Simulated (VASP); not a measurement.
# SiSO in VASP: single point with HSE06

Aim: the single point of SiSO with HSE06.

Program: VASP 6.6.1. These are calculated values, not measurements. Logs are shortened: lines on timing, memory, paths and dates and some standing lists are left out, and cuts for length are marked.

**1. The cell of the first run**

The cell holds a slab with vacuum, 3 atoms: a = 3.052 Å, b = 3.052 Å, c = 28.749 Å, α = 90.00°, β = 90.00°, γ = 120.00°.

**2. Single point, HSE06 (strain +4.0%)**

Input file POSCAR:

```
SiSO
1.0
    3.0518555534      0.0000000000      0.0000000000
   -1.5259277767      2.6429844379      0.0000000000
    0.0000000000      0.0000000000     28.7492293624
Si O S
1 1 1
Direct
    0.3333333333      0.6666666667      0.3182912276
    0.6666666667      0.3333333333      0.3538855608
    0.6666666667      0.3333333333      0.2669788202
```

Input file INCAR.step1:

```
ALGO = Normal
DIPOL = 0.5 0.5 0.313
EDIFF = 1E-5
ENCUT = 520
GGA = PE
GGA_COMPAT = False
IDIPOL = 3
ISIF = 2
ISMEAR = -1
LASPH = True
LCHARG = False
LDIPOL = True
LREAL = False
LWAVE = True
NBANDS = 15
NELM = 120
NELMDL = -8
PREC = Accurate
SIGMA = 0.02
```

Input file INCAR.step2:

```
ALGO = Normal
DIPOL = 0.5 0.5 0.313
EDIFF = 1E-6
ENCUT = 520
GGA = PE
GGA_COMPAT = False
HFSCREEN = 0.2079
IDIPOL = 3
ISIF = 2
ISMEAR = -1
ISTART = 1
LASPH = True
LCHARG = False
LDIPOL = True
LHFCALC = True
LREAL = False
LWAVE = False
NBANDS = 15
NELM = 120
PREC = Accurate
PRECFOCK = Normal
SIGMA = 0.02
```

Input file KPOINTS:

```
k-points
0
Gamma
  9 9 1
```

Potentials or basis: VASP PAW PBE potentials, release 64 (Si, O, S).

The run is started by

```sh
> cat potpaw_PBE.64/Si/POTCAR potpaw_PBE.64/O/POTCAR potpaw_PBE.64/S/POTCAR > POTCAR
> cp INCAR.step1 INCAR
> mpirun -np 1 vasp_std > vasp.out
> cp INCAR.step2 INCAR
> mpirun -np 1 vasp_std > vasp.out
```

OUTCAR:

```text
EDIFF = 1E-6
   ENCUT = 520
   GGA = PE
   HFSCREEN = 0.2079
   ISIF = 2
   ISMEAR = -1
   ISTART = 1
   LASPH = True
   LHFCALC = True
   LREAL = False
   NELM = 120
   PREC = Accurate
   PRECFOCK = Normal

 ion  position               nearest neighbor table
   1  0.333  0.667  0.318-   2 2.04   2 2.04   2 2.04   3 2.30   3 2.30   3 2.30
   2  0.667  0.333  0.354-   1 2.04   1 2.04   1 2.04
   3  0.667  0.333  0.267-   1 2.30   1 2.30   1 2.30

  LATTYP: Found a hexagonal cell.
 ALAT       =     3.0518555534
 C/A-ratio  =     9.4202457683

  Lattice vectors:

 A1 = (   3.0518555534,   0.0000000000,   0.0000000000)
 A2 = (  -1.5259277767,   2.6429844379,   0.0000000000)
 A3 = (   0.0000000000,   0.0000000000,  28.7492293624)

Analysis of symmetry for initial positions (statically):
=====================================================================
 Subroutine PRICEL returns:
 Original cell was already a primitive cell.

 Routine SETGRP: Setting up the symmetry group for a
 hexagonal supercell.

 Subroutine GETGRP returns: Found  6 space group operations
 (whereof  6 operations were pure point group operations)
 out of a pool of 24 trial point group operations.

The static configuration has the point symmetry C_3v.

Analysis of symmetry for dynamics (positions and initial velocities):
=====================================================================
 Subroutine PRICEL returns:
 Original cell was already a primitive cell.

 Routine SETGRP: Setting up the symmetry group for a
 hexagonal supercell.

 Subroutine GETGRP returns: Found  6 space group operations
 (whereof  6 operations were pure point group operations)
 out of a pool of 24 trial point group operations.

The dynamic configuration has the point symmetry C_3v.

 Subroutine INISYM returns: Found  6 space group operations
 (whereof  6 operations are pure point group operations),
 and found     1 'primitive' translations

----------------------------------------------------------------------------------------

                                     Primitive cell

  volume of cell :     231.8915

  direct lattice vectors                    reciprocal lattice vectors
     3.051855553  0.000000000  0.000000000     0.327669505  0.189180077  0.000000000
    -1.525927777  2.642984438  0.000000000     0.000000000  0.378360154  0.000000000
     0.000000000  0.000000000 28.749229362     0.000000000  0.000000000  0.034783541

  length of vectors
     3.051855553  3.051855553 28.749229362     0.378360154  0.378360154  0.034783541

  position of ions in fractional coordinates (direct lattice)
     0.333333333  0.666666667  0.318291228
     0.666666667  0.333333333  0.353885561
     0.666666667  0.333333333  0.266978820

  ion indices of the primitive-cell ions
   primitive index   ion index
                 1           1
                 2           2
                 3           3

----------------------------------------------------------------------------------------

 KPOINTS: k-points

Automatic generation of k-mesh.
 Grid dimensions read from file:
 generate k-points for:    9    9    1

 Generating k-lattice:

  Cartesian coordinates                     Fractional coordinates (reciprocal lattice)
     0.036407723  0.021020009  0.000000000     0.111111111  0.000000000  0.000000000
     0.000000000  0.042040017  0.000000000     0.000000000  0.111111111  0.000000000
     0.000000000  0.000000000  0.034783541     0.000000000  0.000000000  1.000000000

  Length of vectors
     0.042040017  0.042040017  0.034783541

  Shift w.r.t. Gamma in fractional coordinates (k-lattice)
     0.000000000  0.000000000  0.000000000

 Subroutine IBZKPT returns following result:
 ===========================================

 Found     12 irreducible k-points:

 Following reciprocal coordinates:
            Coordinates               Weight
  0.000000  0.000000  0.000000      1.000000
  0.111111  0.000000  0.000000      6.000000
  0.222222 -0.000000  0.000000      6.000000
  0.333333  0.000000  0.000000      6.000000
  0.444444 -0.000000  0.000000      6.000000
  0.111111  0.111111  0.000000      6.000000
  0.222222  0.111111  0.000000     12.000000
  0.333333  0.111111  0.000000     12.000000
  0.444444  0.111111  0.000000      6.000000
  0.222222  0.222222  0.000000      6.000000
  0.333333  0.222222  0.000000     12.000000
  0.333333  0.333333  0.000000      2.000000
   k-points           NKPTS =     12   k-points in BZ     NKDIM =     81   number of bands    NBANDS=     15
   number of dos      NEDOS =    301   number of ions     NIONS =      3
   total plane-waves  NPLWV = 124416
   dimension x,y,z NGX =    24 NGY =   24 NGZ =  216
   dimension x,y,z NGXF=    48 NGYF=   48 NGZF=  432
   ions per type =               1   1   1
   NGX,Y,Z   is equivalent  to a cutoff of  13.07, 13.07, 12.49 a.u.
   NGXF,Y,Z  is equivalent  to a cutoff of  26.15, 26.15, 24.98 a.u.
 SYSTEM =  unknown system
   PREC   = accura    normal or accurate (medium, high low for compatibility)
   ISTART =      1    job   : 0-new  1-cont  2-samecut
   ICHARG =      0    charge: 1-file 2-atom 10-const
   ISPIN  =      1    spin polarized calculation?
   LNONCOLLINEAR =      F non collinear calculations
   LSORBIT =      F    spin-orbit coupling
   LASPH  =      T    aspherical Exc in radial PAW
   ENCUT  =  520.0 eV  38.22 Ry    6.18 a.u.   5.67  5.67 53.45*2*pi/ulx,y,z
   NELM   =    120;   NELMIN=  2; NELMDL=  0     # of ELM steps
   EDIFF  = 0.1E-05   stopping-criterion for ELM
   LREAL  =      F    real-space projection
   EDIFFG = 0.1E-04   stopping-criterion for IOM
   NSW    =      0    number of steps for IOM
   IBRION =     -1    ionic relax: 0-MD 1-quasi-New 2-CG
   NFREE  =      0    steps in history (QN), initial steepest desc. (CG)
   ISIF   =      2    stress and relaxation
   ISYM   =      3    0-nonsym 1-usesym 2-fastsym
   POTIM  = 0.5000    time-step for ionic-motion
   TEBEG  =    0.0;   TEEND  =   0.0 temperature during run
   PSTRESS=    0.0 pullay stress
   NELECT =      16.0000    total number of electrons
   NUPDOWN=      -1.0000    fix difference up-down
   EMIN   =  10.00;   EMAX   =-10.00  energy-range for DOS
   EFERMI =   0.00;   METHOD = LEGACY
   ISMEAR =    -1;   SIGMA  =   0.02  broadening in eV -4-tet -1-fermi 0-gaus
   EFERMI_NEDOS =   21; number of points for ismear=-14 and -15
   IALGO  =     38    algorithm
   IMIX   =      1    mixing-type and parameters
     AMIX     =   0.40;   BMIX     =  1.00
     AMIX_MAG =   1.60;   BMIX_MAG =  1.00
  volume/ion in A,a.u.               =      77.30       521.63
  Fermi-wavevector in a.u.,A,eV,Ry     =   0.671460  1.268875  6.134296  0.450858
  Thomas-Fermi vector in A             =   1.747285
   LORBIT       =      0    0 simple, 1 ext, 2 COOP (PROOUT), +10 PAW based schemes
   GGA     = PE    functional components
   LHFCALC =     T    Hartree Fock is set to
   PRECFOCK=normal    Normal, Fast or Accurate (Low or Medium for compatibility)
   ENCUT4O =  -1.0   cutoff for four orbital integrals eV
   NKREDX  =     1    reduce k-point grid by
   NKREDY  =     1    reduce k-point grid by
   NKREDZ  =     1    reduce k-point grid by
   AEXX    =    0.2500 exact exchange contribution
   HFSCREEN=    0.2079 screening length (either q_TF or 0.3 A-1)
   HFSCREENC=   0.2079 screening length for correlation (either q_TF or 0.3 A-1)
   ENCUTFOCK=  -1.0 apply spherical cutoff to Coloumb kernel
   IVDW    =     0    specifies the selected vdW correction
   LEPSILON=     F    determine dielectric tensor
   LRPA    =     F    only Hartree local field effects (RPA)
 non-spin polarized calculation
  energy-cutoff  :      520.00
  volume of cell :      231.89
 maximum number of plane-waves:      6287
 NGX is ok and might be reduce to    24
  NGX = 18; NGY = 18; NGZ =180

 number of electron      15.9999999 magnetization

 dipolmoment           0.000000      0.000000      0.052236 electrons x Angstroem

 Free energy of the ion-electron system (eV)
  ---------------------------------------------------
  ext. energy  EPLUGINS =         0.00000000
  ---------------------------------------------------
  free energy    TOTEN  =       -20.09936061 eV

  energy without entropy =      -20.09936061  energy(sigma->0) =      -20.09936061

 E-fermi :  -3.6694     XC(G=0):  -1.8379

 val. band max:       -4.0316147450   @ k =   0.0000   0.0000   0.0000
 cond. band min:      -3.3205590459   @ k =   0.0000   0.0000   0.0000
 fundamental gap:      0.7110556992
 Fermi energy:        -3.6694451084

 k-point     1 :       0.0000    0.0000    0.0000
  band No.  band energies     occupation
      1     -26.5750      2.00000
      2     -21.1764      2.00000
      3     -12.4499      2.00000
      4      -8.6171      2.00000
      5      -8.6171      2.00000
      6      -7.3227      2.00000
      7      -4.0316      2.00000
      8      -4.0316      2.00000
      9      -3.3206      0.00000
     10       1.2338      0.00000
     11       1.9749      0.00000
     12       2.1250      0.00000
     13       2.1250      0.00000
     14       2.4557      0.00000
     15       2.6975      0.00000
[... 181 lines left out ...]
 k-point    12 :       0.3333    0.3333    0.0000
  band No.  band energies     occupation
      1     -25.3250      2.00000
      2     -17.8718      2.00000
      3     -14.2366      2.00000
      4     -12.5036      2.00000
      5     -10.5450      2.00000
      6      -9.8971      2.00000
      7      -9.2033      2.00000
      8      -5.4855      2.00000
      9      -1.0438      0.00000
     10      -0.4536      0.00000
     11       3.8145      0.00000
     12       5.1022      0.00000
     13       5.8171      0.00000
     14       7.5814      0.00000
     15       7.8260      0.00000

------------------------ aborting loop because EDIFF is reached ----------------------------------------

 vacuum level on the upper side and lower side of the slab       (xc-potential included)         0.575        -0.575

  FORCE on cell =-STRESS in cart. coord.  units (eV):
  Direction    XX          YY          ZZ          XY          YZ          ZX
  --------------------------------------------------------------------------------------
  -------------------------------------------------------------------------------------
  Total       -4.3544493     -4.3544493     -0.7229345      0.0000000     -0.0000000      0.0000000
  in kB      -30.0856247    -30.0856247     -4.9948767      0.0000000     -0.0000000      0.0000000
  external PRESSURE =     -21.7220420 kB  Pullay stress =       0.0000000 kB

 VOLUME and BASIS-vectors are now :
 -----------------------------------------------------------------------------
  energy-cutoff  :      520.00
  volume of cell :      231.89
      direct lattice vectors                 reciprocal lattice vectors
     3.051855553  0.000000000  0.000000000     0.327669505  0.189180077  0.000000000
    -1.525927777  2.642984438  0.000000000     0.000000000  0.378360154  0.000000000
     0.000000000  0.000000000 28.749229362     0.000000000  0.000000000  0.034783541

 POSITION                                       TOTAL-FORCE (eV/Angst)
 -----------------------------------------------------------------------------------
     -0.00000      1.76199      9.15063         0.000000     -0.000000      0.007605
      1.52593      0.88099     10.17394         0.000000     -0.000000     -0.280884
      1.52593      0.88099      7.67544         0.000000      0.000000      0.273279
 -----------------------------------------------------------------------------------
    total drift:                               -0.000003      0.000002     -0.000801

  FREE ENERGIE OF THE ION-ELECTRON SYSTEM (eV)
  ---------------------------------------------------
  free  energy   TOTEN  =       -20.0993606056 eV

  energy  without entropy=      -20.0993606051  energy(sigma->0) =      -20.09936061

 vacuum level on the upper side and lower side of the slab         2.817         1.645
```

Wall time 41 min (1 thread of Intel Xeon Platinum 8488C (Sapphire Rapids), shared host); peak memory 0.52 GiB.

What came out:

```
Free energy            : -20.0994 eV
Largest force          : 0.281 eV/Å
Band gap on the k mesh : 0.71 eV
```

Forces in eV/Å, atoms in the order of the input:
```
Si   0.000  0.000  0.008
O    0.000  0.000 -0.281
S    0.000  0.000  0.273
```

Caveat: the cell differs from its parent crystal (strain +4.0%); the PAW data sets were made with another functional, which shifts forces and pressure a little.
